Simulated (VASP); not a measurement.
# BAs in VASP: further runs

Aim: see how the results for BAs move with the level of theory and the settings. Levels: r2SCAN, HSE06, PBEsol. Tasks: single point.

Everything below comes from runs of VASP 6.6.1. Logs are shortened: lines on timing, memory, paths and dates and some standing lists are left out, and cuts for length are marked.

## 1. The cell of the first run

The cell holds a slab with vacuum, 2 atoms: a = 3.429 Å, b = 3.429 Å, c = 15.000 Å, α = 90.00°, β = 90.00°, γ = 120.00°.

## 2. Single point, r2SCAN

Contents of POSCAR:

```
BAs
1.0
    3.4292500000      0.0000000000      0.0000000000
   -1.7146250000      2.9698180000      0.0000000000
    0.0000000000      0.0000000000     15.0000000000
B As
1 1
Direct
    0.3333330000      0.6666670000      0.5000000000
    0.6666670000      0.3333330000      0.5000000000
```

Contents of INCAR.step1:

```
SYSTEM = BAs
PREC     = Accurate       ! precision mode
ENCUT    = 460            ! plane-wave cutoff, eV
ISMEAR   = -1             ! smearing method
SIGMA    = 0.05           ! smearing width, eV
LREAL    = .False.        ! projectors in reciprocal space
LASPH    = .True.         ! aspherical terms in the spheres
NELM     = 120            ! most SCF steps
NBANDS   = 11             ! bands
GGA      = PE             ! functional
ALGO     = Normal         ! electronic algorithm
EDIFF    = 1E-5           ! SCF threshold, eV
LWAVE    = .True.         ! write WAVECAR
LCHARG   = .False.        ! write CHGCAR
GGA_COMPAT= .False.      
NELMDL   = -8
```

Contents of INCAR.step2:

```
SYSTEM = BAs
PREC     = Accurate       ! precision mode
ENCUT    = 460            ! plane-wave cutoff, eV
EDIFF    = 1E-6           ! SCF threshold, eV
ISMEAR   = -1             ! smearing method
SIGMA    = 0.05           ! smearing width, eV
LREAL    = .False.        ! projectors in reciprocal space
LASPH    = .True.         ! aspherical terms in the spheres
NELM     = 120            ! most SCF steps
ALGO     = Normal         ! electronic algorithm
ISIF     = 2              ! what is computed and relaxed
LWAVE    = .False.        ! write WAVECAR
LCHARG   = .False.        ! write CHGCAR
METAGGA  = R2SCAN         ! meta-GGA
LMIXTAU  = .True.       
NBANDS   = 11             ! bands
ISTART   = 1            
GGA_COMPAT= .False.
```

Contents of KPOINTS:

```
Automatic mesh
0
Gamma
  6 6 1
  0 0 0
```

Potentials or basis: VASP PAW PBE potentials, release 64 (B, As).

The run is started by

```sh
cat potpaw_PBE.64/B/POTCAR potpaw_PBE.64/As/POTCAR > POTCAR
cp INCAR.step1 INCAR
mpirun -np 1 vasp_std > vasp.out
cp INCAR.step2 INCAR
mpirun -np 1 vasp_std > vasp.out
```

OUTCAR:

```text
SYSTEM = BAs
   PREC = Accurate
   ENCUT = 460
   EDIFF = 1E-6
   ISMEAR = -1
   LREAL = .False.
   LASPH = .True.
   NELM = 120
   ISIF = 2
   METAGGA = R2SCAN
   ISTART = 1

 ion  position               nearest neighbor table
   1  0.333  0.667  0.500-   2 1.98   2 1.98   2 1.98
   2  0.667  0.333  0.500-   1 1.98   1 1.98   1 1.98

  LATTYP: Found a hexagonal cell.
 ALAT       =     3.4292500000
 C/A-ratio  =     4.3741342859

  Lattice vectors:

 A1 = (   3.4292500000,   0.0000000000,   0.0000000000)
 A2 = (  -1.7146250000,   2.9698180000,   0.0000000000)
 A3 = (   0.0000000000,   0.0000000000,  15.0000000000)

Analysis of symmetry for initial positions (statically):
=====================================================================
 Subroutine PRICEL returns:
 Original cell was already a primitive cell.

 Routine SETGRP: Setting up the symmetry group for a
 hexagonal supercell.

 Subroutine GETGRP returns: Found 12 space group operations
 (whereof 12 operations were pure point group operations)
 out of a pool of 24 trial point group operations.

The static configuration has the point symmetry D_3h.

Analysis of symmetry for dynamics (positions and initial velocities):
=====================================================================
 Subroutine PRICEL returns:
 Original cell was already a primitive cell.

 Routine SETGRP: Setting up the symmetry group for a
 hexagonal supercell.

 Subroutine GETGRP returns: Found 12 space group operations
 (whereof 12 operations were pure point group operations)
 out of a pool of 24 trial point group operations.

The dynamic configuration has the point symmetry D_3h.

 Subroutine INISYM returns: Found 12 space group operations
 (whereof 12 operations are pure point group operations),
 and found     1 'primitive' translations

----------------------------------------------------------------------------------------

                                     Primitive cell

  volume of cell :     152.7637

  direct lattice vectors                    reciprocal lattice vectors
     3.429250000  0.000000000  0.000000000     0.291608952  0.168360485  0.000000000
    -1.714625000  2.969818000  0.000000000     0.000000000  0.336720971  0.000000000
     0.000000000  0.000000000 15.000000000     0.000000000  0.000000000  0.066666667

  length of vectors
     3.429250000  3.429250333 15.000000000     0.336721003  0.336720971  0.066666667

  position of ions in fractional coordinates (direct lattice)
     0.333333000  0.666667000  0.500000000
     0.666667000  0.333333000  0.500000000

  ion indices of the primitive-cell ions
   primitive index   ion index
                 1           1
                 2           2

----------------------------------------------------------------------------------------

 KPOINTS: Automatic mesh

Automatic generation of k-mesh.
 Grid dimensions read from file:
 generate k-points for:    6    6    1

 Generating k-lattice:

  Cartesian coordinates                     Fractional coordinates (reciprocal lattice)
     0.048601492  0.028060081  0.000000000     0.166666667  0.000000000  0.000000000
     0.000000000  0.056120162  0.000000000     0.000000000  0.166666667  0.000000000
     0.000000000  0.000000000  0.066666667     0.000000000  0.000000000  1.000000000

  Length of vectors
     0.056120167  0.056120162  0.066666667

  Shift w.r.t. Gamma in fractional coordinates (k-lattice)
     0.000000000  0.000000000  0.000000000

 Subroutine IBZKPT returns following result:
 ===========================================

 Found      7 irreducible k-points:

 Following reciprocal coordinates:
            Coordinates               Weight
  0.000000  0.000000  0.000000      1.000000
  0.166667 -0.000000  0.000000      6.000000
  0.333333 -0.000000  0.000000      6.000000
  0.500000 -0.000000  0.000000      3.000000
  0.166667  0.166667  0.000000      6.000000
  0.333333  0.166667  0.000000     12.000000
  0.333333  0.333333  0.000000      2.000000
   k-points           NKPTS =      7   k-points in BZ     NKDIM =      7   number of bands    NBANDS=     11
   number of dos      NEDOS =    301   number of ions     NIONS =      2
   total plane-waves  NPLWV =  62208
   dimension x,y,z NGX =    24 NGY =   24 NGZ =  108
   dimension x,y,z NGXF=    48 NGYF=   48 NGZF=  216
   ions per type =               1   1
   NGX,Y,Z   is equivalent  to a cutoff of  11.63, 11.63, 11.97 a.u.
   NGXF,Y,Z  is equivalent  to a cutoff of  23.27, 23.27, 23.94 a.u.
 SYSTEM =  BAs
   PREC   = accura    normal or accurate (medium, high low for compatibility)
   ISTART =      1    job   : 0-new  1-cont  2-samecut
   ICHARG =      0    charge: 1-file 2-atom 10-const
   ISPIN  =      1    spin polarized calculation?
   LNONCOLLINEAR =      F non collinear calculations
   LSORBIT =      F    spin-orbit coupling
   LASPH  =      T    aspherical Exc in radial PAW
   ENCUT  =  460.0 eV  33.81 Ry    5.81 a.u.   6.00  6.00 26.23*2*pi/ulx,y,z
   NELM   =    120;   NELMIN=  2; NELMDL=  0     # of ELM steps
   EDIFF  = 0.1E-05   stopping-criterion for ELM
   LREAL  =      F    real-space projection
   EDIFFG = 0.1E-04   stopping-criterion for IOM
   NSW    =      0    number of steps for IOM
   IBRION =     -1    ionic relax: 0-MD 1-quasi-New 2-CG
   NFREE  =      0    steps in history (QN), initial steepest desc. (CG)
   ISIF   =      2    stress and relaxation
   ISYM   =      2    0-nonsym 1-usesym 2-fastsym
   POTIM  = 0.5000    time-step for ionic-motion
   TEBEG  =    0.0;   TEEND  =   0.0 temperature during run
   PSTRESS=    0.0 pullay stress
   NELECT =       8.0000    total number of electrons
   NUPDOWN=      -1.0000    fix difference up-down
   EMIN   =  10.00;   EMAX   =-10.00  energy-range for DOS
   EFERMI =   0.00;   METHOD = LEGACY
   ISMEAR =    -1;   SIGMA  =   0.05  broadening in eV -4-tet -1-fermi 0-gaus
   EFERMI_NEDOS =   21; number of points for ismear=-14 and -15
   IALGO  =     38    algorithm
   IMIX   =      4    mixing-type and parameters
     AMIX     =   0.40;   BMIX     =  1.00
     AMIX_MAG =   1.60;   BMIX_MAG =  1.00
  volume/ion in A,a.u.               =      76.38       515.45
  Fermi-wavevector in a.u.,A,eV,Ry     =   0.612489  1.157436  5.104122  0.375142
  Thomas-Fermi vector in A             =   1.668795
   LORBIT       =      0    0 simple, 1 ext, 2 COOP (PROOUT), +10 PAW based schemes
   METAGGA = R2SCAN    functional components
   LHFCALC =     F    Hartree Fock is set to
   AEXX    =    0.0000 exact exchange contribution
   IVDW    =     0    specifies the selected vdW correction
   LEPSILON=     F    determine dielectric tensor
   LRPA    =     F    only Hartree local field effects (RPA)
 non-spin polarized calculation
  energy-cutoff  :      460.00
  volume of cell :      152.76
 maximum number of plane-waves:      3474
 NGX is ok and might be reduce to    24
   NGX = 11   NGY = 11   NGZ = 53

 number of electron       7.9999998 magnetization

 Free energy of the ion-electron system (eV)
  ---------------------------------------------------
  ext. energy  EPLUGINS =         0.00000000
  ---------------------------------------------------
  free energy    TOTEN  =       -21.37146881 eV

  energy without entropy =      -21.37146397  energy(sigma->0) =      -21.37146639

 E-fermi :  -2.7310     XC(G=0):  -2.7873

 val. band max:       -3.2385142974   @ k =   0.3333   0.3333   0.0000
 cond. band min:      -2.2235456078   @ k =   0.3333   0.3333   0.0000
 fundamental gap:      1.0149686895
 Fermi energy:        -2.7310302593

 k-point     1 :       0.0000    0.0000    0.0000
  band No.  band energies     occupation
      1     -17.4874      2.00000
      2      -7.1590      2.00000
      3      -4.8489      2.00000
      4      -4.8488      2.00000
      5       0.4403      0.00000
      6       1.0456      0.00000
      7       1.7501      0.00000
      8       1.7502      0.00000
      9       2.1785      0.00000
     10       2.4690      0.00000
     11       4.4787      0.00000

 k-point     2 :       0.1667   -0.0000    0.0000
  band No.  band energies     occupation
      1     -17.0957      2.00000
      2      -6.9438      2.00000
      3      -6.7170      2.00000
      4      -5.5509      2.00000
      5       0.5411      0.00000
      6       1.4741      0.00000
      7       2.6147      0.00000
      8       2.8918      0.00000
      9       3.2367      0.00000
     10       3.2625      0.00000
     11       3.3116      0.00000

 k-point     3 :       0.3333   -0.0000    0.0000
  band No.  band energies     occupation
      1     -16.0050      2.00000
      2     -10.0290      2.00000
      3      -6.5430      2.00000
      4      -5.4661      2.00000
      5      -0.2607      0.00000
      6       0.3365      0.00000
      7       2.8621      0.00000
      8       4.0349      0.00000
      9       4.3271      0.00000
     10       6.1147      0.00000
     11       6.3725      0.00000

 k-point     4 :       0.5000   -0.0000    0.0000
  band No.  band energies     occupation
      1     -15.0225      2.00000
      2     -11.7466      2.00000
      3      -6.9324      2.00000
      4      -4.2378      2.00000
      5      -1.5511      0.00000
      6      -0.5923      0.00000
      7       4.8177      0.00000
      8       5.4261      0.00000
      9       5.8959      0.00000
     10       6.4461      0.00000
     11       6.5707      0.00000

 k-point     5 :       0.1667    0.1667    0.0000
  band No.  band energies     occupation
      1     -16.3464      2.00000
      2      -8.9572      2.00000
      3      -6.9710      2.00000
      4      -5.8617      2.00000
      5       1.2407      0.00000
      6       1.5728      0.00000
      7       2.3883      0.00000
      8       2.9601      0.00000
      9       3.5542      0.00000
     10       3.8853      0.00000
     11       5.8447      0.00000

 k-point     6 :       0.3333    0.1667    0.0000
  band No.  band energies     occupation
      1     -15.1275      2.00000
      2     -11.1464      2.00000
      3      -8.0736      2.00000
      4      -4.3712      2.00000
      5      -1.1081      0.00000
      6       1.4558      0.00000
      7       4.1930      0.00000
      8       4.6447      0.00000
      9       5.4961      0.00000
     10       5.8868      0.00000
     11       5.8958      0.00000

 k-point     7 :       0.3333    0.3333    0.0000
  band No.  band energies     occupation
      1     -14.4979      2.00000
      2     -11.5215      2.00000
      3      -9.2799      2.00000
      4      -3.2385      1.99992
      5      -2.2235      0.00008
      6       3.6561      0.00000
      7       3.6697      0.00000
      8       5.7060      0.00000
      9       6.2800      0.00000
     10       6.8717      0.00000
     11       7.0373      0.00000

------------------------ aborting loop because EDIFF is reached ----------------------------------------

  FORCE on cell =-STRESS in cart. coord.  units (eV):
  Direction    XX          YY          ZZ          XY          YZ          ZX
  --------------------------------------------------------------------------------------
  -------------------------------------------------------------------------------------
  Total       -1.7554344     -1.7554348     -0.0080393      0.0000000      0.0000000     -0.0000000
  in kB      -18.4108965    -18.4109012     -0.0843156      0.0000000      0.0000000     -0.0000000
  external PRESSURE =     -12.3020378 kB  Pullay stress =       0.0000000 kB

 VOLUME and BASIS-vectors are now :
 -----------------------------------------------------------------------------
  energy-cutoff  :      460.00
  volume of cell :      152.76
      direct lattice vectors                 reciprocal lattice vectors
     3.429250000  0.000000000  0.000000000     0.291608952  0.168360485  0.000000000
    -1.714625000  2.969818000  0.000000000     0.000000000  0.336720971  0.000000000
     0.000000000  0.000000000 15.000000000     0.000000000  0.000000000  0.066666667

 POSITION                                       TOTAL-FORCE (eV/Angst)
 -----------------------------------------------------------------------------------
     -0.00000      1.97988      7.50000         0.000000      0.000000      0.000000
      1.71463      0.98994      7.50000        -0.000000      0.000000      0.000000
 -----------------------------------------------------------------------------------
    total drift:                               -0.000141      0.000084      0.000000

  FREE ENERGIE OF THE ION-ELECTRON SYSTEM (eV)
  ---------------------------------------------------
  free  energy   TOTEN  =       -21.3714688107 eV

  energy  without entropy=      -21.3714639684  energy(sigma->0) =      -21.37146639
```

It took 58 s on 1 thread of Intel Xeon 8481C, shared host; peak memory 0.25 GiB.

Results:

| Quantity | Value |
| --- | --- |
| Free energy | -21.3715 eV |
| Band gap on the k mesh | 1.01 eV |

Caveat: there is no dipole correction, which matters where the two faces differ; the PAW data sets were made with another functional, which shifts forces and pressure a little.

[end of part 1 of 2]
